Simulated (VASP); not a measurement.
# GeB16N16 in VASP: notebook

The runs below take GeB16N16 through single point, with LDA.

All numbers are computed with VASP 6.6.1; they aren't measurements. Logs are shortened: lines on timing, memory, paths and dates and some standing lists are left out, and cuts for length are marked.

**1. The cell of the first run**

The cell holds a slab with vacuum, 33 atoms: a = 10.040 Å, b = 10.040 Å, c = 13.000 Å, α = 90.00°, β = 90.00°, γ = 120.00°.

**2. Single point, LDA**

Input file INCAR:

```
  PREC = Accurate
  ENCUT = 520
  EDIFF = 1E-6
  ISMEAR = 0
  SIGMA = 0.05
  LREAL = Auto
  LASPH = True
  NELM = 120
  ALGO = Normal
  ISIF = 2
  LWAVE = False
  LCHARG = False
  GGA = CA
  NBANDS = 93
  GGA_COMPAT = False
  NELMDL = -8
```

Input file KPOINTS:

```
Automatic mesh
0
Gamma
  1 1 1
```

Input file POSCAR:

```
GeB16N16
1.0
   10.0400000000      0.0000000000      0.0000000000
   -5.0200000000      8.6948950000      0.0000000000
    0.0000000000      0.0000000000     13.0000000000
B N Ge
16 16 1
Direct
   -0.0010743234      0.0060639030      0.0746935385
   -0.0006678608      0.2566359916      0.0736091538
    0.0000968667      0.5067054864      0.0716884615
   -0.0001222774      0.7567042500      0.0722623077
    0.2495283486      0.0058413586      0.0760446154
    0.2464057175      0.2558787656      0.0825199231
    0.2490219459      0.5064018599      0.0750895385
    0.2499830961      0.7566699770      0.0733763077
    0.4997256438      0.0061823633      0.0782524615
    0.5046085709      0.2574201299      0.0947450000
    0.5008468046      0.5091987885      0.0797095385
    0.4999039808      0.7569884398      0.0759863846
    0.7495804462      0.0066443586      0.0764046923
    0.7508022759      0.2572830379      0.0741906923
    0.7510743421      0.5061172102      0.0746704615
    0.7498773687      0.7566796379      0.0761169231
    0.1649917475      0.0886438537      0.0761440000
    0.1652078403      0.3402808200      0.0751179231
    0.1668063065      0.5903313381      0.0729742308
    0.1664318669      0.8398191122      0.0721866923
    0.4155515187      0.0882157864      0.0812960000
    0.4152883129      0.3397276218      0.0844200769
    0.4162891060      0.5898961402      0.0768181538
    0.4165754775      0.8396441820      0.0752569231
    0.6663824735      0.0897320784      0.0775915385
    0.6701903840      0.3413911266      0.0756975385
    0.6662880828      0.5893775601      0.0783353077
    0.6662889568      0.8395785113      0.0765455385
    0.9159443855      0.0895716395      0.0752770769
    0.9171288515      0.3402577029      0.0715966923
    0.9173749320      0.5906420952      0.0716654615
    0.9158623226      0.8394790276      0.0739503846
    0.4027992355      0.2767944869      0.2434588462
```

Potentials or basis: VASP PAW LDA potentials, release 64 (B, N, Ge_d).

On the command line:

```console
$ cat potpaw_LDA.64/B/POTCAR potpaw_LDA.64/N/POTCAR potpaw_LDA.64/Ge_d/POTCAR > POTCAR
$ mpirun -np 1 vasp_gam > vasp.out
```

OUTCAR:

```text
PREC = Accurate
   ENCUT = 520
   EDIFF = 1E-6
   ISMEAR = 0
   LREAL = Auto
   LASPH = True
   NELM = 120
   ISIF = 2
   GGA = CA
   NELMDL = -8

 ion  position               nearest neighbor table
   1  0.999  0.006  0.075-  17 1.44  29 1.45  32 1.45
   2  0.999  0.257  0.074-  30 1.44  18 1.44  29 1.45
   3  0.000  0.507  0.072-  30 1.45  31 1.45  19 1.45
   4  1.000  0.757  0.072-  31 1.44  20 1.45  32 1.45
   5  0.250  0.006  0.076-  20 1.44  21 1.45  17 1.46
   6  0.246  0.256  0.083-  18 1.44  17 1.46  22 1.47
   7  0.249  0.506  0.075-  18 1.44  19 1.44  23 1.45
   8  0.250  0.757  0.073-  19 1.45  24 1.45  20 1.45
   9  0.500  0.006  0.078-  21 1.45  24 1.45  25 1.45
  10  0.505  0.257  0.095-  26 1.46  21 1.48  22 1.50  33 2.24
  11  0.501  0.509  0.080-  23 1.44  27 1.44  22 1.47
  12  0.500  0.757  0.076-  24 1.44  28 1.45  23 1.45
  13  0.750  0.007  0.076-  25 1.45  29 1.45  28 1.45
  14  0.751  0.257  0.074-  26 1.43  30 1.45  25 1.46
  15  0.751  0.506  0.075-  26 1.43  31 1.45  27 1.46
  16  0.750  0.757  0.076-  32 1.44  28 1.45  27 1.45
  17  0.165  0.089  0.076-   1 1.44   5 1.46   6 1.46
  18  0.165  0.340  0.075-   2 1.44   6 1.44   7 1.44
  19  0.167  0.590  0.073-   7 1.44   8 1.45   3 1.45
  20  0.166  0.840  0.072-   5 1.44   4 1.45   8 1.45
  21  0.416  0.088  0.081-   5 1.45   9 1.45  10 1.48
  22  0.415  0.340  0.084-   6 1.47  11 1.47  10 1.50  33 2.15
  23  0.416  0.590  0.077-  11 1.44  12 1.45   7 1.45
  24  0.417  0.840  0.075-  12 1.44   9 1.45   8 1.45
  25  0.666  0.090  0.078-  13 1.45   9 1.45  14 1.46
  26  0.670  0.341  0.076-  15 1.43  14 1.43  10 1.46
  27  0.666  0.589  0.078-  11 1.44  16 1.45  15 1.46
  28  0.666  0.840  0.077-  12 1.45  16 1.45  13 1.45
  29  0.916  0.090  0.075-  13 1.45   1 1.45   2 1.45
  30  0.917  0.340  0.072-   2 1.44  14 1.45   3 1.45
  31  0.917  0.591  0.072-   4 1.44  15 1.45   3 1.45
  32  0.916  0.839  0.074-  16 1.44   1 1.45   4 1.45
  33  0.403  0.277  0.243-  22 2.15  10 2.24

  LATTYP: Found a hexagonal cell.
 ALAT       =    10.0400000000
 C/A-ratio  =     1.2948207171

  Lattice vectors:

 A1 = (  10.0400000000,   0.0000000000,   0.0000000000)
 A2 = (  -5.0200000000,   8.6948950000,   0.0000000000)
 A3 = (   0.0000000000,   0.0000000000,  13.0000000000)

Analysis of symmetry for initial positions (statically):
=====================================================================
 Subroutine PRICEL returns:
 Original cell was already a primitive cell.

 Routine SETGRP: Setting up the symmetry group for a
 hexagonal supercell.

 Subroutine GETGRP returns: Found  1 space group operations
 (whereof  1 operations were pure point group operations)
 out of a pool of 24 trial point group operations.

The static configuration has the point symmetry C_1 .

Analysis of symmetry for dynamics (positions and initial velocities):
=====================================================================
 Subroutine PRICEL returns:
 Original cell was already a primitive cell.

 Routine SETGRP: Setting up the symmetry group for a
 hexagonal supercell.

 Subroutine GETGRP returns: Found  1 space group operations
 (whereof  1 operations were pure point group operations)
 out of a pool of 24 trial point group operations.

The dynamic configuration has the point symmetry C_1 .

 Subroutine INISYM returns: Found  1 space group operations
 (whereof  1 operations are pure point group operations),
 and found     1 'primitive' translations

----------------------------------------------------------------------------------------

                                     Primitive cell

  volume of cell :    1134.8577

  direct lattice vectors                    reciprocal lattice vectors
    10.040000000  0.000000000  0.000000000     0.099601594  0.057505007  0.000000000
    -5.020000000  8.694895000  0.000000000     0.000000000  0.115010014  0.000000000
     0.000000000  0.000000000 13.000000000     0.000000000  0.000000000  0.076923077

  length of vectors
    10.040000000 10.039999953 13.000000000     0.115010014  0.115010014  0.076923077

  position of ions in fractional coordinates (direct lattice)
     0.998925677  0.006063903  0.074693539
     0.999332139  0.256635992  0.073609154
     0.000096867  0.506705486  0.071688462
     0.999877723  0.756704250  0.072262308
     0.249528349  0.005841359  0.076044615
     0.246405717  0.255878766  0.082519923
[... 25 lines left out ...]
     0.915862323  0.839479028  0.073950385
     0.402799235  0.276794487  0.243458846

  ion indices of the primitive-cell ions
   primitive index   ion index
                 1           1
                 2           2
                 3           3
                 4           4
                 5           5
                 6           6
[... 25 lines left out ...]
                32          32
                33          33

----------------------------------------------------------------------------------------

 KPOINTS: Automatic mesh

Automatic generation of k-mesh.
 Grid dimensions read from file:
 generate k-points for:    1    1    1

 Generating k-lattice:

  Cartesian coordinates                     Fractional coordinates (reciprocal lattice)
     0.099601594  0.057505007  0.000000000     1.000000000  0.000000000  0.000000000
     0.000000000  0.115010014  0.000000000     0.000000000  1.000000000  0.000000000
     0.000000000  0.000000000  0.076923077     0.000000000  0.000000000  1.000000000

  Length of vectors
     0.115010014  0.115010014  0.076923077

  Shift w.r.t. Gamma in fractional coordinates (k-lattice)
     0.000000000  0.000000000  0.000000000

 Subroutine IBZKPT returns following result:
 ===========================================

 Found      1 irreducible k-points:

 Following reciprocal coordinates:
            Coordinates               Weight
  0.000000  0.000000  0.000000      1.000000
   k-points           NKPTS =      1   k-points in BZ     NKDIM =      1   number of bands    NBANDS=     93
   number of dos      NEDOS =    301   number of ions     NIONS =     33
   total plane-waves  NPLWV = 627200
   dimension x,y,z NGX =    80 NGY =   80 NGZ =   98
   dimension x,y,z NGXF=   160 NGYF=  160 NGZF=  196
   ions per type =              16  16   1
   NGX,Y,Z   is equivalent  to a cutoff of  13.25, 13.25, 12.53 a.u.
   NGXF,Y,Z  is equivalent  to a cutoff of  26.49, 26.49, 25.06 a.u.
 SYSTEM =  unknown system
   PREC   = accura    normal or accurate (medium, high low for compatibility)
   ISTART =      0    job   : 0-new  1-cont  2-samecut
   ICHARG =      2    charge: 1-file 2-atom 10-const
   ISPIN  =      1    spin polarized calculation?
   LNONCOLLINEAR =      F non collinear calculations
   LSORBIT =      F    spin-orbit coupling
   LASPH  =      T    aspherical Exc in radial PAW
   ENCUT  =  520.0 eV  38.22 Ry    6.18 a.u.  18.67 18.67 24.17*2*pi/ulx,y,z
   NELM   =    120;   NELMIN=  2; NELMDL= -8     # of ELM steps
   EDIFF  = 0.1E-05   stopping-criterion for ELM
   LREAL  =      T    real-space projection
   EDIFFG = 0.1E-04   stopping-criterion for IOM
   NSW    =      0    number of steps for IOM
   IBRION =     -1    ionic relax: 0-MD 1-quasi-New 2-CG
   NFREE  =      0    steps in history (QN), initial steepest desc. (CG)
   ISIF   =      2    stress and relaxation
   ISYM   =      2    0-nonsym 1-usesym 2-fastsym
   POTIM  = 0.5000    time-step for ionic-motion
   TEBEG  =    0.0;   TEEND  =   0.0 temperature during run
   PSTRESS=    0.0 pullay stress
   NELECT =     142.0000    total number of electrons
   NUPDOWN=      -1.0000    fix difference up-down
   EMIN   =  10.00;   EMAX   =-10.00  energy-range for DOS
   EFERMI =   0.00;   METHOD = LEGACY
   ISMEAR =     0;   SIGMA  =   0.05  broadening in eV -4-tet -1-fermi 0-gaus
   EFERMI_NEDOS =   21; number of points for ismear=-14 and -15
   IALGO  =     38    algorithm
   IMIX   =      4    mixing-type and parameters
     AMIX     =   0.40;   BMIX     =  1.00
     AMIX_MAG =   1.60;   BMIX_MAG =  1.00
  volume/ion in A,a.u.               =      34.39       232.07
  Fermi-wavevector in a.u.,A,eV,Ry     =   0.818824  1.547353  9.122332  0.670472
  Thomas-Fermi vector in A             =   1.929519
   LORBIT       =      0    0 simple, 1 ext, 2 COOP (PROOUT), +10 PAW based schemes
   GGA     = CA    functional components
   LHFCALC =     F    Hartree Fock is set to
   AEXX    =    0.0000 exact exchange contribution
   IVDW    =     0    specifies the selected vdW correction
   LEPSILON=     F    determine dielectric tensor
   LRPA    =     F    only Hartree local field effects (RPA)
 non-spin polarized calculation
 Gauss-broadening in eV      SIGMA  =   0.05
  energy-cutoff  :      520.00
  volume of cell :     1134.86
 maximum number of plane-waves:     15280
 NGX is ok and might be reduce to    80
   NGX = 37   NGY = 37   NGZ = 49

 number of electron     142.0000010 magnetization

 Free energy of the ion-electron system (eV)
  ---------------------------------------------------
  ext. energy  EPLUGINS =         0.00000000
  ---------------------------------------------------
  free energy    TOTEN  =      -308.48042821 eV

  energy without entropy =     -308.45983712  energy(sigma->0) =     -308.47013267

 E-fermi :  -1.5757     XC(G=0):  -3.6292

 val. band max:       -1.6259445986   @ k =   0.0000   0.0000   0.0000
 cond. band min:      -1.5255480564   @ k =   0.0000   0.0000   0.0000
 fundamental gap:      0.1003965423
 Fermi energy:        -1.5757463275

 k-point     1 :       0.0000    0.0000    0.0000
  band No.  band energies     occupation
      1     -26.9756      2.00000
      2     -26.9533      2.00000
      3     -26.6962      2.00000
      4     -26.6572      2.00000
      5     -26.5826      2.00000
      6     -21.3729      2.00000
[... 75 lines left out ...]
     82       1.8095      0.00000
     83       2.1208      0.00000
 [bands above 83 left out]

------------------------ aborting loop because EDIFF is reached ----------------------------------------

  FORCE on cell =-STRESS in cart. coord.  units (eV):
  Direction    XX          YY          ZZ          XY          YZ          ZX
  --------------------------------------------------------------------------------------
  -------------------------------------------------------------------------------------
  Total      -12.5347812    -14.0764547     -0.1352289      0.3531106      0.2487755     -0.1112716
  in kB      -17.6964410    -19.8729555     -0.1909144      0.4985170      0.3512181     -0.1570918
  external PRESSURE =     -12.5867703 kB  Pullay stress =       0.0000000 kB

 VOLUME and BASIS-vectors are now :
 -----------------------------------------------------------------------------
  energy-cutoff  :      520.00
  volume of cell :     1134.86
      direct lattice vectors                 reciprocal lattice vectors
    10.040000000  0.000000000  0.000000000     0.099601594  0.057505007  0.000000000
    -5.020000000  8.694895000  0.000000000     0.000000000  0.115010014  0.000000000
     0.000000000  0.000000000 13.000000000     0.000000000  0.000000000  0.076923077

 POSITION                                       TOTAL-FORCE (eV/Angst)
 -----------------------------------------------------------------------------------
      9.99877      0.05272      0.97102        -0.023633     -0.025913      0.024607
      8.74498      2.23142      0.95692        -0.006731     -0.009111      0.003788
     -2.54269      4.40575      0.93195         0.004171      0.006137     -0.002396
      6.24012      6.57946      0.93941         0.007443     -0.000886     -0.004239
      2.47594      0.05079      0.98858         0.077736      0.011792     -0.015175
      1.18940      2.22484      1.07276        -0.024410     -0.011546     -0.019804
[... 25 lines left out ...]
      4.98107      7.29918      0.96135         0.007894      0.013667     -0.001404
      2.65460      2.40670      3.16497        -0.051369      0.123029      0.091250
 -----------------------------------------------------------------------------------
    total drift:                                0.012060      0.008094      0.003561

  FREE ENERGIE OF THE ION-ELECTRON SYSTEM (eV)
  ---------------------------------------------------
  free  energy   TOTEN  =      -308.4804282143 eV

  energy  without entropy=     -308.4598371199  energy(sigma->0) =     -308.47013267
```

Run time: 4.4 min. Hardware: 1 thread of Intel Xeon (Emerald Rapids), shared host; peak memory 0.76 GiB.

Results:

- Free energy: -308.4804 eV
- Largest force: 0.162 eV/Å

Forces in eV/Å, atoms in the order of the input:
```
B   -0.024 -0.026  0.025
B   -0.007 -0.009  0.004
B    0.004  0.006 -0.002
B    0.007 -0.001 -0.004
B    0.078  0.012 -0.015
B   -0.024 -0.012 -0.020
B    0.013  0.021  0.004
B    0.012  0.015 -0.003
B   -0.065  0.023 -0.046
B   -0.012 -0.091 -0.047
B   -0.007 -0.026 -0.004
B   -0.014 -0.007 -0.006
B   -0.021 -0.007  0.001
B   -0.002 -0.024  0.006
B   -0.010  0.010  0.004
B   -0.011 -0.011  0.002
N    0.015  0.040 -0.013
N    0.016 -0.010 -0.009
N   -0.009 -0.021  0.003
N   -0.012 -0.004  0.009
N    0.045 -0.061 -0.018
N    0.011  0.016  0.007
N    0.005  0.004 -0.001
N    0.001 -0.015  0.012
N    0.023  0.020  0.011
N   -0.016  0.009  0.015
N    0.008  0.006  0.000
N    0.015  0.015  0.003
N    0.024  0.005 -0.008
N    0.001  0.000  0.000
N   -0.002 -0.014  0.001
N    0.008  0.014 -0.001
Ge  -0.051  0.123  0.091
```

Caveat: the k points lie up to 0.72 Å⁻¹ apart; there is no dipole correction, which matters where the two faces differ.

[end of part 1 of 2]
